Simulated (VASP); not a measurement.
# Mn (Fm-3m) in VASP: notebook

Runs on Mn. Level: PBE. Tasks: single point.

Everything below comes from runs of VASP 6.6.1. Logs are shortened: lines on timing, memory, paths and dates and some standing lists are left out, and cuts for length are marked.

## Step 1: The cell of the first run

The structure is cubic, space group Fm-3m (No. 225). The conventional cell has a = 3.480 Å, b = 3.480 Å, c = 3.480 Å, α = 90.00°, β = 90.00°, γ = 90.00°. Mn (site symmetry m-3m) has 12 Mn at 2.46 Å within 3.2 Å.

## Step 2: Single point, PBE

The input, INCAR:

```
SYSTEM = Mn
PREC = Accurate
ENCUT = 520
EDIFF = 1E-7
ISMEAR = -1
SIGMA = 0.06122561905347299
LREAL = .False.
LASPH = .True.
NELM = 60
ALGO = Normal
ISIF = 2
LWAVE = .False.
LCHARG = .False.
GGA = PE
NBANDS = 12
```

The input, KPOINTS:

```
regular mesh
0
Gamma
  18 18 18
  0 0 0
```

The input, POSCAR:

```
Mn
1.0
    0.0000000000      1.7401284201      1.7401284201
    1.7401284201      0.0000000000      1.7401284201
    1.7401284201      1.7401284201      0.0000000000
Mn
1
Direct
    0.0000000000      0.0000000000      0.0000000000
```

Potentials or basis: VASP PAW PBE potentials, release 64 (Mn_pv).

The run is started by

```bash
> cat potpaw_PBE.64/Mn_pv/POTCAR > POTCAR
> mpirun -np 1 vasp_std > vasp.out
```

OUTCAR:

```text
SYSTEM = Mn
   PREC = Accurate
   ENCUT = 520
   EDIFF = 1E-7
   ISMEAR = -1
   LREAL = .False.
   LASPH = .True.
   NELM = 60
   ISIF = 2
   GGA = PE

 ion  position               nearest neighbor table
   1  0.000  0.000  0.000-

  LATTYP: Found a face centered cubic cell.
 ALAT       =     3.4802568402

  Lattice vectors:

 A1 = (   0.0000000000,   1.7401284201,   1.7401284201)
 A2 = (   1.7401284201,   0.0000000000,   1.7401284201)
 A3 = (   1.7401284201,   1.7401284201,   0.0000000000)

Analysis of symmetry for initial positions (statically):
=====================================================================
 Subroutine PRICEL returns:
 Original cell was already a primitive cell.

 Routine SETGRP: Setting up the symmetry group for a
 face centered cubic supercell.

 Subroutine GETGRP returns: Found 48 space group operations
 (whereof 48 operations were pure point group operations)
 out of a pool of 48 trial point group operations.

The static configuration has the point symmetry O_h .

Analysis of symmetry for dynamics (positions and initial velocities):
=====================================================================
 Subroutine PRICEL returns:
 Original cell was already a primitive cell.

 Routine SETGRP: Setting up the symmetry group for a
 face centered cubic supercell.

 Subroutine GETGRP returns: Found 48 space group operations
 (whereof 48 operations were pure point group operations)
 out of a pool of 48 trial point group operations.

The dynamic configuration has the point symmetry O_h .

 Subroutine INISYM returns: Found 48 space group operations
 (whereof 48 operations are pure point group operations),
 and found     1 'primitive' translations

----------------------------------------------------------------------------------------

                                     Primitive cell

  volume of cell :      10.5384

  direct lattice vectors                    reciprocal lattice vectors
     0.000000000  1.740128420  1.740128420    -0.287335115  0.287335115  0.287335115
     1.740128420  0.000000000  1.740128420     0.287335115 -0.287335115  0.287335115
     1.740128420  1.740128420  0.000000000     0.287335115  0.287335115 -0.287335115

  length of vectors
     2.460913212  2.460913212  2.460913212     0.497679018  0.497679018  0.497679018

  position of ions in fractional coordinates (direct lattice)
     0.000000000  0.000000000  0.000000000

  ion indices of the primitive-cell ions
   primitive index   ion index
                 1           1

----------------------------------------------------------------------------------------

 KPOINTS: regular mesh

Automatic generation of k-mesh.
 Grid dimensions read from file:
 generate k-points for:   18   18   18

 Generating k-lattice:

  Cartesian coordinates                     Fractional coordinates (reciprocal lattice)
    -0.015963062  0.015963062  0.015963062     0.055555556  0.000000000  0.000000000
     0.015963062 -0.015963062  0.015963062     0.000000000  0.055555556  0.000000000
     0.015963062  0.015963062 -0.015963062     0.000000000  0.000000000  0.055555556

  Length of vectors
     0.027648834  0.027648834  0.027648834

  Shift w.r.t. Gamma in fractional coordinates (k-lattice)
     0.000000000  0.000000000  0.000000000

 Subroutine IBZKPT returns following result:
 ===========================================

 Found    195 irreducible k-points:

 Following reciprocal coordinates:
            Coordinates               Weight
  0.000000  0.000000  0.000000      1.000000
  0.055556  0.000000  0.000000      8.000000
  0.111111  0.000000  0.000000      8.000000
  0.166667  0.000000  0.000000      8.000000
  0.222222  0.000000  0.000000      8.000000
  0.277778  0.000000  0.000000      8.000000
[... 16 lines left out ...]
 -0.277778  0.055556  0.000000     24.000000
 -0.222222  0.055556  0.000000     24.000000
 [... further k-points ...]
   k-points           NKPTS =    195   k-points in BZ     NKDIM =    195   number of bands    NBANDS=     12
   number of dos      NEDOS =    301   number of ions     NIONS =      1
   total plane-waves  NPLWV =   5832
   dimension x,y,z NGX =    18 NGY =   18 NGZ =   18
   dimension x,y,z NGXF=    36 NGYF=   36 NGZF=   36
   ions per type =               1
   NGX,Y,Z   is equivalent  to a cutoff of  12.16, 12.16, 12.16 a.u.
   NGXF,Y,Z  is equivalent  to a cutoff of  24.32, 24.32, 24.32 a.u.
 SYSTEM =  Mn
   PREC   = accura    normal or accurate (medium, high low for compatibility)
   ISTART =      0    job   : 0-new  1-cont  2-samecut
   ICHARG =      2    charge: 1-file 2-atom 10-const
   ISPIN  =      1    spin polarized calculation?
   LNONCOLLINEAR =      F non collinear calculations
   LSORBIT =      F    spin-orbit coupling
   LASPH  =      T    aspherical Exc in radial PAW
   ENCUT  =  520.0 eV  38.22 Ry    6.18 a.u.   4.58  4.58  4.58*2*pi/ulx,y,z
   NELM   =     60;   NELMIN=  2; NELMDL= -5     # of ELM steps
   EDIFF  = 0.1E-06   stopping-criterion for ELM
   LREAL  =      F    real-space projection
   EDIFFG = 0.1E-05   stopping-criterion for IOM
   NSW    =      0    number of steps for IOM
   IBRION =     -1    ionic relax: 0-MD 1-quasi-New 2-CG
   NFREE  =      0    steps in history (QN), initial steepest desc. (CG)
   ISIF   =      2    stress and relaxation
   ISYM   =      2    0-nonsym 1-usesym 2-fastsym
   POTIM  = 0.5000    time-step for ionic-motion
   TEBEG  =    0.0;   TEEND  =   0.0 temperature during run
   PSTRESS=    0.0 pullay stress
   NELECT =      13.0000    total number of electrons
   NUPDOWN=      -1.0000    fix difference up-down
   EMIN   =  10.00;   EMAX   =-10.00  energy-range for DOS
   EFERMI =   0.00;   METHOD = LEGACY
   ISMEAR =    -1;   SIGMA  =   0.06  broadening in eV -4-tet -1-fermi 0-gaus
   EFERMI_NEDOS =   21; number of points for ismear=-14 and -15
   IALGO  =     38    algorithm
   IMIX   =      4    mixing-type and parameters
     AMIX     =   0.40;   BMIX     =  1.00
     AMIX_MAG =   1.60;   BMIX_MAG =  1.00
  volume/ion in A,a.u.               =      10.54        71.12
  Fermi-wavevector in a.u.,A,eV,Ry     =   1.755758  3.317901 41.942490  3.082686
  Thomas-Fermi vector in A             =   2.825441
   LORBIT       =      0    0 simple, 1 ext, 2 COOP (PROOUT), +10 PAW based schemes
   GGA     = PE    functional components
   LHFCALC =     F    Hartree Fock is set to
   AEXX    =    0.0000 exact exchange contribution
   IVDW    =     0    specifies the selected vdW correction
   LEPSILON=     F    determine dielectric tensor
   LRPA    =     F    only Hartree local field effects (RPA)
 non-spin polarized calculation
  energy-cutoff  :      520.00
  volume of cell :       10.54
 maximum number of plane-waves:       296
   NGX =  9   NGY =  9   NGZ =  9

 number of electron      13.0000010 magnetization

 Free energy of the ion-electron system (eV)
  ---------------------------------------------------
  ext. energy  EPLUGINS =         0.00000000
  ---------------------------------------------------
  free energy    TOTEN  =        -8.92102009 eV

  energy without entropy =       -8.90224686  energy(sigma->0) =       -8.91163347

 E-fermi :  10.7871     XC(G=0): -14.1399

 val. band max:       10.7764319936   @ k =  -0.1111   0.1667   0.0556
 cond. band min:      10.7894493246   @ k =   0.3333   0.2222   0.0556
 fundamental gap:      0.0130173310
 Fermi energy:        10.7871063038

 k-point     1 :       0.0000    0.0000    0.0000
  band No.  band energies     occupation
      1     -36.8561      2.00000
      2     -36.8561      2.00000
      3     -36.8561      2.00000
      4       2.3853      2.00000
      5       9.6036      2.00000
      6       9.6036      2.00000
      7       9.6036      2.00000
      8      11.3402      0.00024
      9      11.3402      0.00024
     10      32.3066      0.00000
     11      38.2535      0.00000
     12      38.2535      0.00000

 k-point     2 :       0.0556    0.0000    0.0000
  band No.  band energies     occupation
      1     -36.8813      2.00000
      2     -36.8593      2.00000
      3     -36.8593      2.00000
      4       2.5186      2.00000
      5       9.5457      2.00000
      6       9.6460      2.00000
      7       9.6460      2.00000
      8      11.3175      0.00035
      9      11.3175      0.00035
     10      32.3186      0.00000
     11      36.9826      0.00000
     12      38.2728      0.00000

 k-point     3 :       0.1111    0.0000    0.0000
  band No.  band energies     occupation
      1     -36.9535      2.00000
      2     -36.8685      2.00000
      3     -36.8685      2.00000
      4       2.9084      2.00000
      5       9.3900      2.00000
      6       9.7560      2.00000
      7       9.7560      2.00000
      8      11.2683      0.00077
      9      11.2683      0.00077
     10      32.1166      0.00000
     11      34.9363      0.00000
     12      38.3198      0.00000
[... 286 lines left out ...]
 k-point    23 :      -0.2778    0.0556    0.0000
  band No.  band energies     occupation
      1     -37.3810      2.00000
      2     -36.9512      2.00000
      3     -36.9163      2.00000
      4       5.4167      2.00000
      5       9.0155      2.00000
      6       9.7714      2.00000
      7       9.8718      2.00000
      8      11.4868      0.00002
      9      12.0475      0.00000
     10      25.6089      0.00000
     11      32.2036      0.00000
     12      36.6911      0.00000

 k-point    24 :      -0.2222    0.0556    0.0000
  band No.  band energies     occupation
      1     -37.2461      2.00000
      2     -36.9322      2.00000
      3     -36.8976      2.00000
      4       4.6622      2.00000
      5       8.9286      2.00000
      6       9.8885      2.00000
      7       9.9765      2.00000
      8      11.1829      0.00311
      9      11.7151      0.00000
     10      27.9296      0.00000
     11      32.7006      0.00000
     12      37.1062      0.00000

 [... further k-points ...]
[... 5 lines left out ...]
  --------------------------------------------------------------------------------------
  -------------------------------------------------------------------------------------
  Total        0.3628124      0.3628124      0.3628124      0.0000000      0.0000000      0.0000000
  in kB       55.1593121     55.1593121     55.1593121      0.0000000      0.0000000      0.0000000
  external PRESSURE =      55.1593121 kB  Pullay stress =       0.0000000 kB

 VOLUME and BASIS-vectors are now :
 -----------------------------------------------------------------------------
  energy-cutoff  :      520.00
  volume of cell :       10.54
      direct lattice vectors                 reciprocal lattice vectors
     0.000000000  1.740128420  1.740128420    -0.287335115  0.287335115  0.287335115
     1.740128420  0.000000000  1.740128420     0.287335115 -0.287335115  0.287335115
     1.740128420  1.740128420  0.000000000     0.287335115  0.287335115 -0.287335115

 POSITION                                       TOTAL-FORCE (eV/Angst)
 -----------------------------------------------------------------------------------
      0.00000      0.00000      0.00000         0.000000      0.000000     -0.000000
 -----------------------------------------------------------------------------------
    total drift:                                0.000000     -0.000000     -0.000000

  FREE ENERGIE OF THE ION-ELECTRON SYSTEM (eV)
  ---------------------------------------------------
  free  energy   TOTEN  =        -8.9210200921 eV

  energy  without entropy=       -8.9022468571  energy(sigma->0) =       -8.91163347
```

It took 27 s on 1 thread of Intel Xeon Platinum 8259CL at 2.50GHz (Skylake/Cascade Lake), shared host; peak memory 0.13 GiB.

What came out:

* Free energy: -8.9210 eV
* Pressure: 5.5 GPa

Levels at points of the mesh, in eV from the Fermi level:
```csv
k point,band 4,band 5,band 6,band 7,band 8,band 9,band 10,band 11
"(0.00, 0.00, 0.00)",-8.40,-1.18,-1.18,-1.18,0.55,0.55,21.52,27.47
"(0.50, 0.00, 0.00)",-4.64,-1.30,-1.30,0.51,1.76,1.76,9.26,20.34
"(0.50, 0.50, 0.00)",-4.86,-4.03,1.72,2.07,2.07,3.60,12.51,16.12
```

Caveat: the run has no spin polarisation. Spin polarisation is off, so any magnetic state and its effect on volume and gap are missing.

(Continued in part 2 of 2.)
